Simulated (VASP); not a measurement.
# Y4N3 (P6mm) in VASP: single point with PBE

Aim: the single point of Y4N3 with PBE.

Program: VASP 6.6.1. These are calculated values, not measurements. Logs are shortened: lines on timing, memory, paths and dates and some standing lists are left out, and cuts for length are marked.

## Step 1: The cell of the first run

The typed cell holds 7 atoms: a = 6.080 Å, b = 6.080 Å, c = 6.707 Å, α = 90.00°, β = 90.00°, γ = 120.00°.

The cell was generated, and may not be a known phase.

## Step 2: Single point, PBE

Input file INCAR:

```
PREC     = Accurate       # precision mode
ENCUT    = 520            # plane-wave cutoff, eV
EDIFF    = 1E-6           # SCF threshold, eV
ISMEAR   = 0              # smearing method
SIGMA    = 0.2            # smearing width, eV
LREAL    = False          # projectors in reciprocal space
LASPH    = True           # aspherical terms in the spheres
NELM     = 60             # most SCF steps
ALGO     = Normal         # electronic algorithm
ISIF     = 2              # what is computed and relaxed
LWAVE    = False          # write WAVECAR
LCHARG   = False          # write CHGCAR
GGA      = PE             # functional
NBANDS   = 38             # bands
```

Input file KPOINTS:

```
regular mesh
0
Gamma
  4 4 3
```

Input file POSCAR:

```
Y4N3
1.0
    6.0800424833      0.0000000033      0.0000000000
   -3.0400212446      5.2654712450      0.0000000000
    0.0000000000      0.0000000000      6.7074263429
Y N
4 3
Direct
    0.3333333333      0.6666666667      0.2808021075
    0.6666666667      0.3333333333      0.2808021075
    0.3333333333      0.6666666667      0.7026736159
    0.6666666667      0.3333333333      0.7026736159
    0.5000000000      0.0000000000      0.4919504044
    0.0000000000      0.5000000000      0.4919504044
    0.5000000000      0.5000000000      0.4919504044
```

Potentials or basis: VASP PAW PBE potentials, release 64 (Y_sv, N).

Launch:

```sh
$ cat potpaw_PBE.64/Y_sv/POTCAR potpaw_PBE.64/N/POTCAR > POTCAR
$ mpirun -np 1 vasp_std > vasp.out
```

OUTCAR:

```text
PREC = Accurate
   ENCUT = 520
   EDIFF = 1E-6
   ISMEAR = 0
   LREAL = False
   LASPH = True
   NELM = 60
   ISIF = 2
   GGA = PE

 ion  position               nearest neighbor table
   1  0.333  0.667  0.281-   6 2.26   5 2.26   7 2.26   3 2.83   2 3.51   2 3.51   2 3.51   3 3.88

   2  0.667  0.333  0.281-   6 2.26   5 2.26   7 2.26   4 2.83   1 3.51   1 3.51   1 3.51   4 3.88

   3  0.333  0.667  0.703-   6 2.25   5 2.25   7 2.25   1 2.83   4 3.51   4 3.51   4 3.51   1 3.88

   4  0.667  0.333  0.703-   6 2.25   5 2.25   7 2.25   2 2.83   3 3.51   3 3.51   3 3.51   2 3.88

   5  0.500  0.000  0.492-   3 2.25   4 2.25   1 2.26   2 2.26
   6  0.000  0.500  0.492-   3 2.25   4 2.25   1 2.26   2 2.26
   7  0.500  0.500  0.492-   3 2.25   4 2.25   1 2.26   2 2.26

  LATTYP: Found a hexagonal cell.
 ALAT       =     6.0800424833
 C/A-ratio  =     1.1031874138

  Lattice vectors:

 A1 = (   6.0800424833,   0.0000000033,   0.0000000000)
 A2 = (  -3.0400212446,   5.2654712450,   0.0000000000)
 A3 = (   0.0000000000,   0.0000000000,   6.7074263429)

Analysis of symmetry for initial positions (statically):
=====================================================================
 Subroutine PRICEL returns:
 Original cell was already a primitive cell.

 Routine SETGRP: Setting up the symmetry group for a
 hexagonal supercell.

 Subroutine GETGRP returns: Found 12 space group operations
 (whereof 12 operations were pure point group operations)
 out of a pool of 24 trial point group operations.

The static configuration has the point symmetry C_6v.

Analysis of symmetry for dynamics (positions and initial velocities):
=====================================================================
 Subroutine PRICEL returns:
 Original cell was already a primitive cell.

 Routine SETGRP: Setting up the symmetry group for a
 hexagonal supercell.

 Subroutine GETGRP returns: Found 12 space group operations
 (whereof 12 operations were pure point group operations)
 out of a pool of 24 trial point group operations.

The dynamic configuration has the point symmetry C_6v.

 Subroutine INISYM returns: Found 12 space group operations
 (whereof 12 operations are pure point group operations),
 and found     1 'primitive' translations

----------------------------------------------------------------------------------------

                                     Primitive cell

  volume of cell :     214.7335

  direct lattice vectors                    reciprocal lattice vectors
     6.080042483  0.000000003  0.000000000     0.164472535  0.094958262  0.000000000
    -3.040021245  5.265471245  0.000000000    -0.000000000  0.189916525  0.000000000
     0.000000000  0.000000000  6.707426343     0.000000000  0.000000000  0.149088480

  length of vectors
     6.080042483  6.080042483  6.707426343     0.189916525  0.189916525  0.149088480

  position of ions in fractional coordinates (direct lattice)
     0.333333333  0.666666667  0.280802108
     0.666666667  0.333333333  0.280802108
     0.333333333  0.666666667  0.702673616
     0.666666667  0.333333333  0.702673616
     0.500000000  0.000000000  0.491950404
     0.000000000  0.500000000  0.491950404
     0.500000000  0.500000000  0.491950404

  ion indices of the primitive-cell ions
   primitive index   ion index
                 1           1
                 2           2
                 3           3
                 4           4
                 5           5
                 6           6
                 7           7

----------------------------------------------------------------------------------------

 KPOINTS: regular mesh

Automatic generation of k-mesh.
 Grid dimensions read from file:
 generate k-points for:    4    4    3

 Generating k-lattice:

  Cartesian coordinates                     Fractional coordinates (reciprocal lattice)
     0.041118134  0.023739566  0.000000000     0.250000000  0.000000000  0.000000000
    -0.000000000  0.047479131  0.000000000     0.000000000  0.250000000  0.000000000
     0.000000000  0.000000000  0.049696160     0.000000000  0.000000000  0.333333333

  Length of vectors
     0.047479131  0.047479131  0.049696160

  Shift w.r.t. Gamma in fractional coordinates (k-lattice)
     0.000000000  0.000000000  0.000000000

 Subroutine IBZKPT returns following result:
 ===========================================

 Found      8 irreducible k-points:

 Following reciprocal coordinates:
            Coordinates               Weight
  0.000000  0.000000  0.000000      1.000000
  0.250000 -0.000000  0.000000      6.000000
  0.500000 -0.000000  0.000000      3.000000
  0.250000  0.250000  0.000000      6.000000
  0.000000  0.000000  0.333333      2.000000
  0.250000 -0.000000  0.333333     12.000000
  0.500000 -0.000000  0.333333      6.000000
  0.250000  0.250000  0.333333     12.000000
   k-points           NKPTS =      8   k-points in BZ     NKDIM =      8   number of bands    NBANDS=     38
   number of dos      NEDOS =    301   number of ions     NIONS =      7
   total plane-waves  NPLWV = 115200
   dimension x,y,z NGX =    48 NGY =   48 NGZ =   50
   dimension x,y,z NGXF=    96 NGYF=   96 NGZF=  100
   ions per type =               4   3
   NGX,Y,Z   is equivalent  to a cutoff of  13.12, 13.12, 12.39 a.u.
   NGXF,Y,Z  is equivalent  to a cutoff of  26.25, 26.25, 24.79 a.u.
 SYSTEM =  unknown system
   PREC   = accura    normal or accurate (medium, high low for compatibility)
   ISTART =      0    job   : 0-new  1-cont  2-samecut
   ICHARG =      2    charge: 1-file 2-atom 10-const
   ISPIN  =      1    spin polarized calculation?
   LNONCOLLINEAR =      F non collinear calculations
   LSORBIT =      F    spin-orbit coupling
   LASPH  =      T    aspherical Exc in radial PAW
   ENCUT  =  520.0 eV  38.22 Ry    6.18 a.u.  11.30 11.30 12.47*2*pi/ulx,y,z
   NELM   =     60;   NELMIN=  2; NELMDL= -5     # of ELM steps
   EDIFF  = 0.1E-05   stopping-criterion for ELM
   LREAL  =      F    real-space projection
   EDIFFG = 0.1E-04   stopping-criterion for IOM
   NSW    =      0    number of steps for IOM
   IBRION =     -1    ionic relax: 0-MD 1-quasi-New 2-CG
   NFREE  =      0    steps in history (QN), initial steepest desc. (CG)
   ISIF   =      2    stress and relaxation
   ISYM   =      2    0-nonsym 1-usesym 2-fastsym
   POTIM  = 0.5000    time-step for ionic-motion
   TEBEG  =    0.0;   TEEND  =   0.0 temperature during run
   PSTRESS=    0.0 pullay stress
   NELECT =      59.0000    total number of electrons
   NUPDOWN=      -1.0000    fix difference up-down
   EMIN   =  10.00;   EMAX   =-10.00  energy-range for DOS
   EFERMI =   0.00;   METHOD = LEGACY
   ISMEAR =     0;   SIGMA  =   0.20  broadening in eV -4-tet -1-fermi 0-gaus
   EFERMI_NEDOS =   21; number of points for ismear=-14 and -15
   IALGO  =     38    algorithm
   IMIX   =      4    mixing-type and parameters
     AMIX     =   0.40;   BMIX     =  1.00
     AMIX_MAG =   1.60;   BMIX_MAG =  1.00
  volume/ion in A,a.u.               =      30.68       207.01
  Fermi-wavevector in a.u.,A,eV,Ry     =   1.064287  2.011212 15.411423  1.132708
  Thomas-Fermi vector in A             =   2.199801
   LORBIT       =      0    0 simple, 1 ext, 2 COOP (PROOUT), +10 PAW based schemes
   GGA     = PE    functional components
   LHFCALC =     F    Hartree Fock is set to
   AEXX    =    0.0000 exact exchange contribution
   IVDW    =     0    specifies the selected vdW correction
   LEPSILON=     F    determine dielectric tensor
   LRPA    =     F    only Hartree local field effects (RPA)
 non-spin polarized calculation
 Gauss-broadening in eV      SIGMA  =   0.20
  energy-cutoff  :      520.00
  volume of cell :      214.73
 maximum number of plane-waves:      5808
 NGX is ok and might be reduce to    48

 number of electron      59.0000001 magnetization

 Free energy of the ion-electron system (eV)
  ---------------------------------------------------
  ext. energy  EPLUGINS =         0.00000000
  ---------------------------------------------------
  free energy    TOTEN  =       -55.15847053 eV

  energy without entropy =      -55.07289422  energy(sigma->0) =      -55.11568238

 E-fermi :   1.2619     XC(G=0):  -7.7226

 val. band max:        1.2614327084   @ k =   0.2500   0.2500   0.0000
 cond. band min:       1.3098177630   @ k =   0.0000   0.0000   0.0000
 fundamental gap:      0.0483850546
 Fermi energy:         1.2619164727

 k-point     1 :       0.0000    0.0000    0.0000
  band No.  band energies     occupation
      1     -41.2774      2.00000
      2     -41.2254      2.00000
      3     -41.1165      2.00000
      4     -41.0701      2.00000
      5     -22.1214      2.00000
      6     -21.9051      2.00000
[... 30 lines left out ...]
     37       4.1456      0.00000
     38       4.2043      0.00000

 k-point     2 :       0.2500   -0.0000    0.0000
  band No.  band energies     occupation
      1     -41.2708      2.00000
      2     -41.2321      2.00000
      3     -41.1106      2.00000
      4     -41.0760      2.00000
      5     -22.0982      2.00000
      6     -21.9418      2.00000
[... 30 lines left out ...]
     37       4.0506      0.00000
     38       4.2918      0.00000

 k-point     3 :       0.5000   -0.0000    0.0000
  band No.  band energies     occupation
      1     -41.2601      2.00000
      2     -41.2428      2.00000
      3     -41.1011      2.00000
      4     -41.0856      2.00000
      5     -22.0591      2.00000
      6     -21.9914      2.00000
[... 30 lines left out ...]
     37       3.9794      0.00000
[... 125 lines left out ...]
 k-point     7 :       0.5000   -0.0000    0.3333
  band No.  band energies     occupation
      1     -41.2571      2.00000
      2     -41.2398      2.00000
      3     -41.1042      2.00000
      4     -41.0887      2.00000
      5     -22.0144      2.00000
      6     -21.9482      2.00000
[... 30 lines left out ...]
     37       4.1208      0.00000
     38       4.2525      0.00000

 k-point     8 :       0.2500    0.2500    0.3333
  band No.  band energies     occupation
      1     -41.2571      2.00000
      2     -41.2398      2.00000
      3     -41.1042      2.00000
      4     -41.0887      2.00000
      5     -22.0146      2.00000
      6     -21.9477      2.00000
[... 30 lines left out ...]
     37       4.0857      0.00000
     38       4.1838      0.00000

------------------------ aborting loop because EDIFF is reached ----------------------------------------

  FORCE on cell =-STRESS in cart. coord.  units (eV):
  Direction    XX          YY          ZZ          XY          YZ          ZX
  --------------------------------------------------------------------------------------
  -------------------------------------------------------------------------------------
  Total        0.5597575      0.5597575      0.8295260     -0.0000000      0.0000000      0.0000000
  in kB        4.1764829      4.1764829      6.1892896     -0.0000000      0.0000000      0.0000000
  external PRESSURE =       4.8474185 kB  Pullay stress =       0.0000000 kB

 VOLUME and BASIS-vectors are now :
 -----------------------------------------------------------------------------
  energy-cutoff  :      520.00
  volume of cell :      214.73
      direct lattice vectors                 reciprocal lattice vectors
     6.080042483  0.000000003  0.000000000     0.164472535  0.094958262  0.000000000
    -3.040021245  5.265471245  0.000000000    -0.000000000  0.189916525  0.000000000
     0.000000000  0.000000000  6.707426343     0.000000000  0.000000000  0.149088480

 POSITION                                       TOTAL-FORCE (eV/Angst)
 -----------------------------------------------------------------------------------
     -0.00000      3.51031      1.88346         0.000000     -0.000000     -0.047206
      3.04002      1.75516      1.88346        -0.000000      0.000000     -0.047206
     -0.00000      3.51031      4.71313         0.000000      0.000000      0.073564
      3.04002      1.75516      4.71313        -0.000000     -0.000000      0.073564
      3.04002      0.00000      3.29972         0.000000     -0.000000     -0.017572
     -1.52001      2.63274      3.29972         0.000000     -0.000000     -0.017572
      1.52001      2.63274      3.29972         0.000000     -0.000000     -0.017572
 -----------------------------------------------------------------------------------
    total drift:                                0.000000      0.000000      0.000515

  FREE ENERGIE OF THE ION-ELECTRON SYSTEM (eV)
  ---------------------------------------------------
  free  energy   TOTEN  =       -55.1584705327 eV

  energy  without entropy=      -55.0728942230  energy(sigma->0) =      -55.11568238
```

Run time: 3.1 min. Hardware: 1 thread of Intel Xeon 8259CL, shared host; peak memory 0.32 GiB.

What came out:

- Free energy: -55.1585 eV
- Pressure: 0.5 GPa
- Largest force: 0.074 eV/Å
- Band gap on the k mesh: zero (an odd number of electrons rules out a gap without spin polarisation)

Forces in eV/Å, atoms in the order of the input:
```
Y    0.000  0.000 -0.047
Y    0.000  0.000 -0.047
Y    0.000  0.000  0.074
Y    0.000  0.000  0.074
N    0.000  0.000 -0.018
N    0.000  0.000 -0.018
N    0.000  0.000 -0.018
```

Stress tensor (GPa, compression positive):
```
0.42 0.00 0.00
0.00 0.42 0.00
0.00 0.00 0.62
```

Levels at points of the mesh, in eV from the Fermi level:
| k point | band 26 | band 27 | band 28 | band 29 | band 30 | band 31 | band 32 | band 33 |
| --- | --- | --- | --- | --- | --- | --- | --- | --- |
| (0.00, 0.00, 0.00) | -2.12 | -2.12 | -1.88 | -0.06 | 0.05 | 0.35 | 0.35 | 2.19 |
| (0.50, 0.00, 0.00) | -2.64 | -2.23 | -0.99 | -0.47 | -0.17 | 0.49 | 0.63 | 1.11 |

Caveat: an odd number of electrons without spin polarisation forces a metal; a magnetic or distorted state may lie lower.

The gap in the log of VASP goes by the Fermi energy; the results here count the filled bands.